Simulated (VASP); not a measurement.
# SiNiO3 (R-3) in VASP: single point with PBEsol

Aim: the single point of SiNiO3 with PBEsol.

Everything below comes from runs of VASP 6.6.1. Logs are shortened: lines on timing, memory, paths and dates and some standing lists are left out, and cuts for length are marked.

## 1. The cell of the first run

The structure is trigonal, space group R-3 (No. 148). The conventional cell has a = 4.564 Å, b = 4.564 Å, c = 13.089 Å, α = 90.00°, β = 90.00°, γ = 120.00°. Si (site symmetry 3) has 6 O at 1.71 to 1.77 Å within 2.3 Å. Within 2.5 Å of Ni (site symmetry 3) lie 6 O at 1.92 to 2.09 Å. Within 2.3 Å of O (site symmetry 1) lie 2 Si at 1.71 to 1.77 Å and 2 Ni at 1.92 to 2.09 Å and 1 O at 2.25 Å.

## 2. Single point, PBEsol

File POSCAR:

```
SiNiO3
1.0
    2.2821670000      3.9528260000      0.0000000000
   -2.2821670000      3.9528260000      0.0000000000
    0.0000000000     -2.6352170000      4.3628760000
Si Ni O
2 2 6
Direct
    0.1576800000      0.1576800000      0.4730400000
    0.8423200000      0.8423200000      0.5269600000
    0.3597000000      0.3597000000      0.0791000000
    0.6403000000      0.6403000000      0.9209000000
    0.5621700000      0.9554700000      0.7223100000
    0.2046700000      0.5621700000      0.7223100000
    0.9554700000      0.2046700000      0.7223100000
    0.4378300000      0.0445300000      0.2776900000
    0.7953300000      0.4378300000      0.2776900000
    0.0445300000      0.7953300000      0.2776900000
```

File INCAR.step1:

```
PREC = Accurate
ENCUT = 520
EDIFF = 1E-6
ISMEAR = -1
SIGMA = 0.1
LREAL = F
LASPH = T
NELM = 120
ALGO = Normal
ISIF = 2
LWAVE = F
LCHARG = T
LMAXMIX = 4
GGA = PS
NBANDS = 43
GGA_COMPAT = F
NEDOS = 2001
LORBIT = 11
```

File KPOINTS.step1:

```
Automatic mesh
0
Gamma
  6 6 6
```

File INCAR.step2:

```
PREC = Accurate
ENCUT = 520
EDIFF = 1E-6
ISMEAR = -5
SIGMA = 0.1
LREAL = F
LASPH = T
NELM = 120
ALGO = Normal
ISIF = 2
LWAVE = F
LCHARG = F
LMAXMIX = 4
GGA = PS
LORBIT = 10
NEDOS = 2001
ICHARG = 11
GGA_COMPAT = F
```

File KPOINTS.step2:

```
Automatic mesh
0
Gamma
  9 9 9
```

Potentials or basis: VASP PAW PBE potentials, release 64 (Si, Ni, O).

On the command line:

```
> cat potpaw_PBE.64/Si/POTCAR potpaw_PBE.64/Ni/POTCAR potpaw_PBE.64/O/POTCAR > POTCAR
> cp INCAR.step1 INCAR
> cp KPOINTS.step1 KPOINTS
> mpirun -np 1 vasp_std > vasp.out
> cp INCAR.step2 INCAR
> cp KPOINTS.step2 KPOINTS
> mpirun -np 1 vasp_std > vasp.out
```

OUTCAR:

```text
PREC = Accurate
   ENCUT = 520
   EDIFF = 1E-6
   ISMEAR = -5
   LREAL = F
   LASPH = T
   NELM = 120
   ISIF = 2
   GGA = PS
   LORBIT = 10
   ICHARG = 11

 ion  position               nearest neighbor table
   1  0.158  0.158  0.473-  10 1.71   8 1.71   9 1.71   7 1.77   6 1.77   5 1.77   3 2.64   2 2.65
                             2 2.65   2 2.65
   2  0.842  0.842  0.527-   7 1.71   5 1.71   6 1.71  10 1.77   9 1.77   8 1.77   4 2.64   1 2.65
                             1 2.65   1 2.65
   3  0.360  0.360  0.079-   8 1.92   9 1.92  10 1.92   6 2.09   7 2.09   5 2.09   1 2.64   4 2.72
                             4 2.72   4 2.72
   4  0.640  0.640  0.921-   5 1.92   6 1.92   7 1.92   9 2.09  10 2.09   8 2.09   2 2.64   3 2.72
                             3 2.72   3 2.72
   5  0.562  0.955  0.722-   2 1.71   1 1.77   4 1.92   3 2.09
   6  0.205  0.562  0.722-   2 1.71   1 1.77   4 1.92   3 2.09
   7  0.955  0.205  0.722-   2 1.71   1 1.77   4 1.92   3 2.09
   8  0.438  0.045  0.278-   1 1.71   2 1.77   3 1.92   4 2.09
   9  0.795  0.438  0.278-   1 1.71   2 1.77   3 1.92   4 2.09
  10  0.045  0.795  0.278-   1 1.71   2 1.77   3 1.92   4 2.09

  LATTYP: Found a trigonal (rhomboedric) cell.
 ALAT       =     5.0969664198
 COS(alpha) =     0.5990397747

  Lattice vectors:

 A1 = (   2.2821670000,   1.3176090000,   4.3628760000)
 A2 = (  -2.2821670000,   1.3176090000,   4.3628760000)
 A3 = (   0.0000000000,  -2.6352170000,   4.3628760000)

Analysis of symmetry for initial positions (statically):
=====================================================================
 Subroutine PRICEL returns:
 Original cell was already a primitive cell.

 Routine SETGRP: Setting up the symmetry group for a
 trigonal (rhombohedral) supercell.

 Subroutine GETGRP returns: Found  6 space group operations
 (whereof  6 operations were pure point group operations)
 out of a pool of 12 trial point group operations.

The static configuration has the point symmetry S_6 .

Analysis of symmetry for dynamics (positions and initial velocities):
=====================================================================
 Subroutine PRICEL returns:
 Original cell was already a primitive cell.

 Routine SETGRP: Setting up the symmetry group for a
 trigonal (rhombohedral) supercell.

 Subroutine GETGRP returns: Found  6 space group operations
 (whereof  6 operations were pure point group operations)
 out of a pool of 12 trial point group operations.

The dynamic configuration has the point symmetry S_6 .

 Subroutine INISYM returns: Found  6 space group operations
 (whereof  6 operations are pure point group operations),
 and found     1 'primitive' translations

----------------------------------------------------------------------------------------

                                     Primitive cell

  volume of cell :      78.7151

  direct lattice vectors                    reciprocal lattice vectors
     2.282167000  3.952826000  0.000000000     0.219090014  0.126491781  0.076402192
    -2.282167000  3.952826000  0.000000000    -0.219090014  0.126491781  0.076402192
     0.000000000 -2.635217000  4.362876000     0.000000000  0.000000000  0.229206606

  length of vectors
     4.564331233  4.564331233  5.096965335     0.264268613  0.264268613  0.229206606

  position of ions in fractional coordinates (direct lattice)
     0.157680000  0.157680000  0.473040000
     0.842320000  0.842320000  0.526960000
     0.359700000  0.359700000  0.079100000
     0.640300000  0.640300000  0.920900000
     0.562170000  0.955470000  0.722310000
     0.204670000  0.562170000  0.722310000
     0.955470000  0.204670000  0.722310000
     0.437830000  0.044530000  0.277690000
     0.795330000  0.437830000  0.277690000
     0.044530000  0.795330000  0.277690000

  ion indices of the primitive-cell ions
   primitive index   ion index
                 1           1
                 2           2
                 3           3
                 4           4
                 5           5
                 6           6
                 7           7
                 8           8
                 9           9
                10          10

----------------------------------------------------------------------------------------

 KPOINTS: Automatic mesh

Automatic generation of k-mesh.
 Grid dimensions read from file:
 generate k-points for:    9    9    9

 Generating k-lattice:

  Cartesian coordinates                     Fractional coordinates (reciprocal lattice)
     0.024343335  0.014054642  0.008489132     0.111111111  0.000000000  0.000000000
    -0.024343335  0.014054642  0.008489132     0.000000000  0.111111111  0.000000000
     0.000000000  0.000000000  0.025467401     0.000000000  0.000000000  0.111111111

  Length of vectors
     0.029363179  0.029363179  0.025467401

  Shift w.r.t. Gamma in fractional coordinates (k-lattice)
     0.000000000  0.000000000  0.000000000

 TETIRR: Found    711 inequivalent tetrahedra from     4374

 Subroutine IBZKPT returns following result:
 ===========================================

 Found    125 irreducible k-points:

 Following reciprocal coordinates:
            Coordinates               Weight
  0.000000  0.000000  0.000000      1.000000
  0.111111  0.000000  0.000000      6.000000
  0.222222  0.000000  0.000000      6.000000
  0.333333  0.000000  0.000000      6.000000
  0.444444  0.000000  0.000000      6.000000
  0.111111  0.111111  0.000000      6.000000
[... 16 lines left out ...]
  0.444444  0.222222  0.000000      6.000000
 -0.222222  0.222222 -0.222222      6.000000
 [... further k-points ...]
   k-points           NKPTS =    125   k-points in BZ     NKDIM =    125   number of bands    NBANDS=     38
   number of dos      NEDOS =   2001   number of ions     NIONS =     10
   total plane-waves  NPLWV =  51840
   dimension x,y,z NGX =    36 NGY =   36 NGZ =   40
   dimension x,y,z NGXF=    72 NGYF=   72 NGZF=   80
   ions per type =               2   2   6
   NGX,Y,Z   is equivalent  to a cutoff of  13.11, 13.11, 13.05 a.u.
   NGXF,Y,Z  is equivalent  to a cutoff of  26.22, 26.22, 26.09 a.u.
 SYSTEM =  unknown system
   PREC   = accura    normal or accurate (medium, high low for compatibility)
   ISTART =      0    job   : 0-new  1-cont  2-samecut
   ICHARG =     11    charge: 1-file 2-atom 10-const
   ISPIN  =      1    spin polarized calculation?
   LNONCOLLINEAR =      F non collinear calculations
   LSORBIT =      F    spin-orbit coupling
   LASPH  =      T    aspherical Exc in radial PAW
   ENCUT  =  520.0 eV  38.22 Ry    6.18 a.u.   8.49  8.49  9.48*2*pi/ulx,y,z
   NELM   =    120;   NELMIN=  2; NELMDL=  0     # of ELM steps
   EDIFF  = 0.1E-05   stopping-criterion for ELM
   LREAL  =      F    real-space projection
   EDIFFG = 0.1E-04   stopping-criterion for IOM
   NSW    =      0    number of steps for IOM
   IBRION =     -1    ionic relax: 0-MD 1-quasi-New 2-CG
   NFREE  =      0    steps in history (QN), initial steepest desc. (CG)
   ISIF   =      2    stress and relaxation
   ISYM   =      2    0-nonsym 1-usesym 2-fastsym
   POTIM  = 0.5000    time-step for ionic-motion
   TEBEG  =    0.0;   TEEND  =   0.0 temperature during run
   PSTRESS=    0.0 pullay stress
   NELECT =      64.0000    total number of electrons
   NUPDOWN=      -1.0000    fix difference up-down
   EMIN   =  10.00;   EMAX   =-10.00  energy-range for DOS
   EFERMI =   0.00;   METHOD = LEGACY
   ISMEAR =    -5;   SIGMA  =   0.10  broadening in eV -4-tet -1-fermi 0-gaus
   EFERMI_NEDOS =   21; number of points for ismear=-14 and -15
   IALGO  =     38    algorithm
   IMIX   =      4    mixing-type and parameters
     AMIX     =   0.40;   BMIX     =  1.00
     AMIX_MAG =   1.60;   BMIX_MAG =  1.00
  volume/ion in A,a.u.               =       7.87        53.12
  Fermi-wavevector in a.u.,A,eV,Ry     =   1.527972  2.887449 31.765515  2.334699
  Thomas-Fermi vector in A             =   2.635795
   LORBIT       =     10    0 simple, 1 ext, 2 COOP (PROOUT), +10 PAW based schemes
   GGA     = PS    functional components
   LHFCALC =     F    Hartree Fock is set to
   AEXX    =    0.0000 exact exchange contribution
   IVDW    =     0    specifies the selected vdW correction
   LEPSILON=     F    determine dielectric tensor
   LRPA    =     F    only Hartree local field effects (RPA)
 non-spin polarized calculation
 Fermi weights with tetrahedron method with Bloechl corrections
  energy-cutoff  :      520.00
  volume of cell :       78.72
 maximum number of plane-waves:      2153
 NGX is ok and might be reduce to    36

 number of electron      63.9999998 magnetization

 Free energy of the ion-electron system (eV)
  ---------------------------------------------------
  ext. energy  EPLUGINS =         0.00000000
  ---------------------------------------------------
  free energy    TOTEN  =       -71.75911170 eV

  energy without entropy =      -71.75911170  energy(sigma->0) =      -71.75911170

 E-fermi :   9.4876     XC(G=0): -12.9216

 val. band max:        9.4980806691   @ k =   0.4444   0.3333   0.0000
 cond. band min:       9.4795153333   @ k =   0.3333   0.3333   0.1111
 fundamental gap:     -0.0185653357
 Fermi energy:         9.4876303699

 k-point     1 :       0.0000    0.0000    0.0000
  band No.  band energies     occupation
      1     -14.3047      2.00000
      2     -11.0868      2.00000
      3     -11.0285      2.00000
      4     -11.0285      2.00000
      5     -10.0088      2.00000
      6     -10.0088      2.00000
[... 30 lines left out ...]
     37      17.7063      0.00000
     38      18.5937      0.00000

 k-point     2 :       0.1111    0.0000    0.0000
  band No.  band energies     occupation
      1     -14.2338      2.00000
      2     -11.1935      2.00000
      3     -11.0732      2.00000
      4     -11.0090      2.00000
      5     -10.0278      2.00000
      6     -10.0135      2.00000
[... 30 lines left out ...]
     37      17.6884      0.00000
     38      18.4200      0.00000

 k-point     3 :       0.2222    0.0000    0.0000
  band No.  band energies     occupation
      1     -14.0267      2.00000
      2     -11.5396      2.00000
      3     -11.1396      2.00000
      4     -10.9359      2.00000
      5     -10.0880      2.00000
      6     -10.0295      2.00000
[... 30 lines left out ...]
     37      17.7723      0.00000
[... 781 lines left out ...]
 k-point    23 :       0.4444    0.2222    0.0000
  band No.  band energies     occupation
      1     -13.4654      2.00000
      2     -12.1466      2.00000
      3     -11.3530      2.00000
      4     -10.8897      2.00000
      5     -10.3283      2.00000
      6      -9.9854      2.00000
[... 30 lines left out ...]
     37      17.6558      0.00000
     38      17.8289      0.00000

 k-point    24 :      -0.2222    0.2222   -0.2222
  band No.  band energies     occupation
      1     -13.4604      2.00000
      2     -12.1587      2.00000
      3     -11.3664      2.00000
      4     -10.8786      2.00000
      5     -10.3043      2.00000
      6      -9.9960      2.00000
[... 30 lines left out ...]
     37      17.1618      0.00000
     38      17.9429      0.00000

 [... further k-points ...]

------------------------ aborting loop because EDIFF is reached ----------------------------------------

  FORCE on cell =-STRESS in cart. coord.  units (eV):
  Direction    XX          YY          ZZ          XY          YZ          ZX
  --------------------------------------------------------------------------------------
  -------------------------------------------------------------------------------------
  Total       14.4896294     14.4896059     12.5504096      0.0000016      0.0000010      0.0000000
  in kB      294.9238367    294.9233599    255.4526998      0.0000334      0.0000195      0.0000000
  external PRESSURE =     281.7666321 kB  Pullay stress =       0.0000000 kB

 VOLUME and BASIS-vectors are now :
 -----------------------------------------------------------------------------
  energy-cutoff  :      520.00
  volume of cell :       78.72
      direct lattice vectors                 reciprocal lattice vectors
     2.282167000  3.952826000  0.000000000     0.219090014  0.126491781  0.076402192
    -2.282167000  3.952826000  0.000000000    -0.219090014  0.126491781  0.076402192
     0.000000000 -2.635217000  4.362876000     0.000000000  0.000000000  0.229206606

 POSITION                                       TOTAL-FORCE (eV/Angst)
 -----------------------------------------------------------------------------------
      0.00000      0.00000      2.06381        -0.000000      0.000000      0.283890
      0.00000      5.27043      2.29906        -0.000000     -0.000000     -0.283890
      0.00000      2.63522      0.34510        -0.000000     -0.000000     -0.725194
      0.00000      2.63522      4.01777        -0.000000      0.000000      0.725194
     -0.89758      4.09552      3.15135         0.352896     -0.536850      0.278464
     -0.81587      1.12774      3.15135         0.288478      0.574042      0.278464
      1.71345      2.68239      3.15135        -0.641374     -0.037192      0.278464
      0.89758      1.17491      1.21153        -0.352896      0.536850     -0.278464
      0.81587      4.14269      1.21153        -0.288478     -0.574042     -0.278464
     -1.71345      2.58805      1.21153         0.641374      0.037192     -0.278464
 -----------------------------------------------------------------------------------
    total drift:                               -0.000000     -0.000000      0.000000

  FREE ENERGIE OF THE ION-ELECTRON SYSTEM (eV)
  ---------------------------------------------------
  free  energy   TOTEN  =       -71.7591116962 eV

  energy  without entropy=      -71.7591116962  energy(sigma->0) =      -71.75911170

 total charge

# of ion       s       p       d       tot
------------------------------------------
    1        0.627   0.975   0.000   1.602
    2        0.627   0.975   0.000   1.602
    3        0.372   0.529   8.386   9.287
    4        0.372   0.529   8.386   9.287
    5        1.556   3.624   0.000   5.180
    6        1.556   3.624   0.000   5.180
    7        1.556   3.624   0.000   5.180
    8        1.556   3.624   0.000   5.180
    9        1.556   3.624   0.000   5.180
   10        1.556   3.624   0.000   5.180
--------------------------------------------------
tot         11.333  24.752  16.772  52.857
```

Run time: 8.3 min. Hardware: 1 thread of Oxide Virtual Turin-like, shared host; peak memory 0.39 GiB.

What came out:

| Item | Value |
| --- | --- |
| Valence electrons inside the program's atomic spheres | Si 1.60; Ni 9.29; O 5.18 |

Caveat: the PAW data sets were made with another functional, which shifts forces and pressure a little; the run has no spin polarisation; semilocal functionals often make such compounds metallic where correlation or magnetic order opens a gap, which also shifts bond lengths. Spin polarisation is off, so any magnetic state and its effect on volume and gap are missing.
